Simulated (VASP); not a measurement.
# BeCd3S2 (P-4m2) in VASP: relaxation of cell and atoms with PBE

Aim: the relaxation of cell and atoms of BeCd3S2 with PBE.

All numbers are computed with VASP 6.6.1; they aren't measurements. Logs are shortened: lines on timing, memory, paths and dates and some standing lists are left out, and cuts for length are marked.

## (1) The cell of the first run

The structure is tetragonal, space group P-4m2 (No. 115). Conventional cell: a = 4.156 Å, b = 4.156 Å, c = 9.122 Å, α = 90.00°, β = 90.00°, γ = 90.00°. Be (site symmetry -4m2) has 4 S at 2.47 Å and 4 Cd at 2.94 Å within 3.3 Å. Cd (site symmetry -4m2) has 4 Cd at 2.94 Å and 4 S at 3.84 Å within 3.9 Å. Within 3.9 Å of Cd (site symmetry -4m2) lie 4 Cd at 2.94 Å and 4 S at 3.84 Å. Within 3.3 Å of Cd (site symmetry -4m2) lie 4 S at 2.47 Å and 4 Be at 2.94 Å. Within 3.3 Å of S (site symmetry 2mm) lie 2 Be at 2.47 Å and 2 Cd at 2.47 Å.

The cell was generated, and may not be a known phase.

## (2) Relaxation of cell and atoms, PBE

Contents of INCAR:

```
PREC = Accurate ; ENCUT = 600
EDIFF = 1E-7 ; ISMEAR = 0
SIGMA = 0.1 ; LREAL = F
LASPH = T ; NELM = 60
ALGO = Normal ; ISIF = 3
LWAVE = F ; LCHARG = F
GGA = PE ; IBRION = 2
NSW = 100 ; EDIFFG = -0.01
```

Contents of KPOINTS:

```
Automatic mesh
0
Gamma
  10 10 4
```

Contents of POSCAR:

```
BeCd3S2
1.0
    4.1558653985      0.0000000000      0.0000000000
    0.0000000000      4.1558653985      0.0000000000
    0.0000000000      0.0000000000      9.1220988674
Be Cd S
1 3 2
Direct
    0.0000000000      0.0000000000      0.5000000000
    0.5000000000      0.5000000000      0.0000000000
    0.0000000000      0.0000000000      0.0000000000
    0.5000000000      0.5000000000      0.5000000000
    0.0000000000      0.5000000000      0.3545693113
    0.5000000000      0.0000000000      0.6454306887
```

Potentials or basis: VASP PAW PBE potentials, release 64 (Be, Cd, S).

The run is started by

```console
> cat potpaw_PBE.64/Be/POTCAR potpaw_PBE.64/Cd/POTCAR potpaw_PBE.64/S/POTCAR > POTCAR
> mpirun -np 1 vasp_std > vasp.out
```

OUTCAR:

```text
PREC = Accurate
   ENCUT = 600
   EDIFF = 1E-7
   ISMEAR = 0
   LREAL = F
   LASPH = T
   NELM = 60
   ISIF = 3
   GGA = PE
   IBRION = 2
   NSW = 100
   EDIFFG = -0.01

 ion  position               nearest neighbor table
   1  0.000  0.000  0.500-   5 2.47   6 2.47   5 2.47   6 2.47   4 2.94   4 2.94   4 2.94   4 2.94

   2  0.500  0.500  0.000-   3 2.94   3 2.94   3 2.94   3 2.94
   3  0.000  0.000  0.000-   2 2.94   2 2.94   2 2.94   2 2.94
   4  0.500  0.500  0.500-   5 2.47   6 2.47   6 2.47   5 2.47   1 2.94   1 2.94   1 2.94   1 2.94

   5  0.000  0.500  0.355-   1 2.47   4 2.47   1 2.47   4 2.47
   6  0.500  0.000  0.645-   1 2.47   4 2.47   4 2.47   1 2.47

  LATTYP: Found a simple tetragonal cell.
 ALAT       =     4.1558653985
 C/A-ratio  =     2.1949938202

  Lattice vectors:

 A1 = (   4.1558653985,   0.0000000000,   0.0000000000)
 A2 = (   0.0000000000,   4.1558653985,   0.0000000000)
 A3 = (   0.0000000000,   0.0000000000,   9.1220988674)

Analysis of symmetry for initial positions (statically):
=====================================================================
 Subroutine PRICEL returns:
 Original cell was already a primitive cell.

 Routine SETGRP: Setting up the symmetry group for a
 simple tetragonal supercell.

 Subroutine GETGRP returns: Found  8 space group operations
 (whereof  8 operations were pure point group operations)
 out of a pool of 16 trial point group operations.

The static configuration has the point symmetry D_2d.

Analysis of symmetry for dynamics (positions and initial velocities):
=====================================================================
 Subroutine PRICEL returns:
 Original cell was already a primitive cell.

 Routine SETGRP: Setting up the symmetry group for a
 simple tetragonal supercell.

 Subroutine GETGRP returns: Found  8 space group operations
 (whereof  8 operations were pure point group operations)
 out of a pool of 16 trial point group operations.

The dynamic configuration has the point symmetry D_2d.

 Subroutine INISYM returns: Found  8 space group operations
 (whereof  8 operations are pure point group operations),
 and found     1 'primitive' translations

----------------------------------------------------------------------------------------

                                     Primitive cell

  volume of cell :     157.5498

  direct lattice vectors                    reciprocal lattice vectors
     4.155865398  0.000000000  0.000000000     0.240623770  0.000000000  0.000000000
     0.000000000  4.155865398  0.000000000     0.000000000  0.240623770  0.000000000
     0.000000000  0.000000000  9.122098867     0.000000000  0.000000000  0.109623894

  length of vectors
     4.155865398  4.155865398  9.122098867     0.240623770  0.240623770  0.109623894

  position of ions in fractional coordinates (direct lattice)
     0.000000000  0.000000000  0.500000000
     0.500000000  0.500000000  0.000000000
     0.000000000  0.000000000  0.000000000
     0.500000000  0.500000000  0.500000000
     0.000000000  0.500000000  0.354569311
     0.500000000  0.000000000  0.645430689

  ion indices of the primitive-cell ions
   primitive index   ion index
                 1           1
                 2           2
                 3           3
                 4           4
                 5           5
                 6           6

----------------------------------------------------------------------------------------

 KPOINTS: Automatic mesh

Automatic generation of k-mesh.
 Grid dimensions read from file:
 generate k-points for:   10   10    4

 Generating k-lattice:

  Cartesian coordinates                     Fractional coordinates (reciprocal lattice)
     0.024062377  0.000000000  0.000000000     0.100000000  0.000000000  0.000000000
     0.000000000  0.024062377  0.000000000     0.000000000  0.100000000  0.000000000
     0.000000000  0.000000000  0.027405974     0.000000000  0.000000000  0.250000000

  Length of vectors
     0.024062377  0.024062377  0.027405974

  Shift w.r.t. Gamma in fractional coordinates (k-lattice)
     0.000000000  0.000000000  0.000000000

 Subroutine IBZKPT returns following result:
 ===========================================

 Found     63 irreducible k-points:

 Following reciprocal coordinates:
            Coordinates               Weight
  0.000000  0.000000  0.000000      1.000000
  0.100000  0.000000  0.000000      4.000000
  0.200000  0.000000  0.000000      4.000000
  0.300000  0.000000  0.000000      4.000000
  0.400000  0.000000  0.000000      4.000000
  0.500000  0.000000  0.000000      2.000000
[... 16 lines left out ...]
  0.100000  0.000000  0.250000      8.000000
  0.200000  0.000000  0.250000      8.000000
 [... further k-points ...]
   k-points           NKPTS =     63   k-points in BZ     NKDIM =     63   number of bands    NBANDS=     30
   number of dos      NEDOS =    301   number of ions     NIONS =      6
   total plane-waves  NPLWV = 103680
   dimension x,y,z NGX =    36 NGY =   36 NGZ =   80
   dimension x,y,z NGXF=    72 NGYF=   72 NGZF=  160
   ions per type =               1   3   2
   NGX,Y,Z   is equivalent  to a cutoff of  14.40, 14.40, 14.58 a.u.
   NGXF,Y,Z  is equivalent  to a cutoff of  28.80, 28.80, 29.16 a.u.
 SYSTEM =  unknown system
   PREC   = accura    normal or accurate (medium, high low for compatibility)
   ISTART =      0    job   : 0-new  1-cont  2-samecut
   ICHARG =      2    charge: 1-file 2-atom 10-const
   ISPIN  =      1    spin polarized calculation?
   LNONCOLLINEAR =      F non collinear calculations
   LSORBIT =      F    spin-orbit coupling
   LASPH  =      T    aspherical Exc in radial PAW
   ENCUT  =  600.0 eV  44.10 Ry    6.64 a.u.   8.30  8.30 18.22*2*pi/ulx,y,z
   NELM   =     60;   NELMIN=  2; NELMDL= -5     # of ELM steps
   EDIFF  = 0.1E-06   stopping-criterion for ELM
   LREAL  =      F    real-space projection
   EDIFFG = -.1E-01   stopping-criterion for IOM
   NSW    =    100    number of steps for IOM
   IBRION =      2    ionic relax: 0-MD 1-quasi-New 2-CG
   NFREE  =      1    steps in history (QN), initial steepest desc. (CG)
   ISIF   =      3    stress and relaxation
   ISYM   =      2    0-nonsym 1-usesym 2-fastsym
   POTIM  = 0.5000    time-step for ionic-motion
   TEBEG  =    0.0;   TEEND  =   0.0 temperature during run
   PSTRESS=    0.0 pullay stress
   NELECT =      50.0000    total number of electrons
   NUPDOWN=      -1.0000    fix difference up-down
   EMIN   =  10.00;   EMAX   =-10.00  energy-range for DOS
   EFERMI =   0.00;   METHOD = LEGACY
   ISMEAR =     0;   SIGMA  =   0.10  broadening in eV -4-tet -1-fermi 0-gaus
   EFERMI_NEDOS =   21; number of points for ismear=-14 and -15
   IALGO  =     38    algorithm
   IMIX   =      4    mixing-type and parameters
     AMIX     =   0.40;   BMIX     =  1.00
     AMIX_MAG =   1.60;   BMIX_MAG =  1.00
  volume/ion in A,a.u.               =      26.26       177.20
  Fermi-wavevector in a.u.,A,eV,Ry     =   1.116672  2.110204 16.965869  1.246956
  Thomas-Fermi vector in A             =   2.253288
   LORBIT       =      0    0 simple, 1 ext, 2 COOP (PROOUT), +10 PAW based schemes
   GGA     = PE    functional components
   LHFCALC =     F    Hartree Fock is set to
   AEXX    =    0.0000 exact exchange contribution
   IVDW    =     0    specifies the selected vdW correction
   LEPSILON=     F    determine dielectric tensor
   LRPA    =     F    only Hartree local field effects (RPA)
 conjugate gradient relaxation of ions
 non-spin polarized calculation
 Gauss-broadening in eV      SIGMA  =   0.10
  energy-cutoff  :      600.00
  volume of cell :      157.55
 maximum number of plane-waves:      5300
 NGX is ok and might be reduce to    36

--------------------------------------- Ionic step        1  -------------------------------------------

 number of electron      50.0000000 magnetization

 Free energy of the ion-electron system (eV)
  ---------------------------------------------------
  ext. energy  EPLUGINS =         0.00000000
  ---------------------------------------------------
  free energy    TOTEN  =       -14.71160193 eV

  energy without entropy =      -14.69991724  energy(sigma->0) =      -14.70575958

------------------------ aborting loop because EDIFF is reached ----------------------------------------

  FORCE on cell =-STRESS in cart. coord.  units (eV):
  Direction    XX          YY          ZZ          XY          YZ          ZX
  --------------------------------------------------------------------------------------
  -------------------------------------------------------------------------------------
  Total       -0.3499213     -0.3499213      0.4963726      0.0000000     -0.0000000      0.0000000
  in kB       -3.5584691     -3.5584691      5.0477825      0.0000000     -0.0000000      0.0000000
  external PRESSURE =      -0.6897186 kB  Pullay stress =       0.0000000 kB
[... 305 lines left out ...]
  energy  without entropy=      -14.7113852965  energy(sigma->0) =      -14.71655501

--------------------------------------- Ionic step        9  -------------------------------------------

 number of electron      49.9999999 magnetization

 Free energy of the ion-electron system (eV)
  ---------------------------------------------------
  ext. energy  EPLUGINS =         0.00000000
  ---------------------------------------------------
  free energy    TOTEN  =       -14.72224844 eV

  energy without entropy =      -14.71174070  energy(sigma->0) =      -14.71699457

 E-fermi :   2.5492     XC(G=0):  -8.5696

 val. band max:        2.5430741571   @ k =   0.5000   0.4000   0.0000
 cond. band min:       2.5509970539   @ k =   0.5000   0.4000   0.0000
 fundamental gap:      0.0079228967
 Fermi energy:         2.5492084156

 k-point     1 :       0.0000    0.0000    0.0000
  band No.  band energies     occupation
      1     -12.4529      2.00000
      2     -11.8280      2.00000
      3      -7.8668      2.00000
      4      -7.8668      2.00000
      5      -7.6685      2.00000
      6      -7.5462      2.00000
[... 781 lines left out ...]
     29       4.3869      0.00000
     30       5.3311      0.00000

 [... further k-points ...]
[... 5 lines left out ...]
  --------------------------------------------------------------------------------------
  -------------------------------------------------------------------------------------
  Total       -0.0092224     -0.0092224      0.0258810      0.0000000      0.0000000      0.0000000
  in kB       -0.0924423     -0.0924423      0.2594234      0.0000000      0.0000000      0.0000000
  external PRESSURE =       0.0248463 kB  Pullay stress =       0.0000000 kB
[... 21 lines left out ...]
  FREE ENERGIE OF THE ION-ELECTRON SYSTEM (eV)
  ---------------------------------------------------
  free  energy   TOTEN  =       -14.7222484396 eV

  energy  without entropy=      -14.7117406972  energy(sigma->0) =      -14.71699457

 reached required accuracy - stopping structural energy minimisation
```

Run time: 67 min. Hardware: 1 thread of AMD EPYC 7R13, shared host; peak memory 0.56 GiB.

What came out:

| Property | Result |
| --- | --- |
| Free energy | -14.7222 eV |
| Relaxed volume | 26.64 Å³/atom |
| Relaxed cell | a = 4.119 Å, b = 4.119 Å, c = 9.422 Å, α = 90.00°, β = 90.00°, γ = 90.00° |
| Space group after relaxing (to 0.1 Å) | P-4m2 (No. 115) |
| Energy gained by relaxing | 1.8 meV/atom |
| Ionic steps | 9 |
| Pressure after relaxing | 0.0 GPa |
| Largest force after relaxing | 0.008 eV/Å |
| Band gap on the k mesh | zero (bands 25 and 26 overlap by 1.39 eV) |

Forces on the atoms (eV/Å):
```
Be   0.000  0.000  0.000
Cd   0.000  0.000  0.000
Cd   0.000  0.000  0.000
Cd   0.000  0.000  0.000
S    0.000  0.000 -0.008
S    0.000  0.000  0.008
```

The path:
| step | energy change (eV) | largest force (eV/Å) | pressure (GPa) | volume (Å³) |
| --- | --- | --- | --- | --- |
| 1 | 0.0000 | 0.0665 | -0.07 | 157.55 |
| 2 | -0.0039 | 0.0541 | 0.00 | 157.29 |
| 3 | -0.0085 | 0.0088 | 0.24 | 156.48 |
| 4 | -0.0085 | 0.0128 | 0.22 | 156.55 |
| 5 | -0.0090 | 0.0727 | -0.09 | 157.69 |
| 6 | -0.0091 | 0.0454 | 0.01 | 157.32 |
| 7 | -0.0094 | 0.0402 | 0.01 | 157.57 |
| 8 | -0.0101 | 0.0244 | 0.00 | 158.33 |
| 9 | -0.0106 | 0.0077 | 0.00 | 159.84 |

Final structure:
```
Be Cd S
1.0
     4.11889    0.00000    0.00000
     0.00000    4.11889    0.00000
     0.00000    0.00000    9.42154
Be Cd S
1 3 2
Direct
  0.00000 0.00000 0.50000
  0.50000 0.50000 0.00000
  0.00000 0.00000 0.00000
  0.50000 0.50000 0.50000
  0.00000 0.50000 0.35608
  0.50000 0.00000 0.64392
```
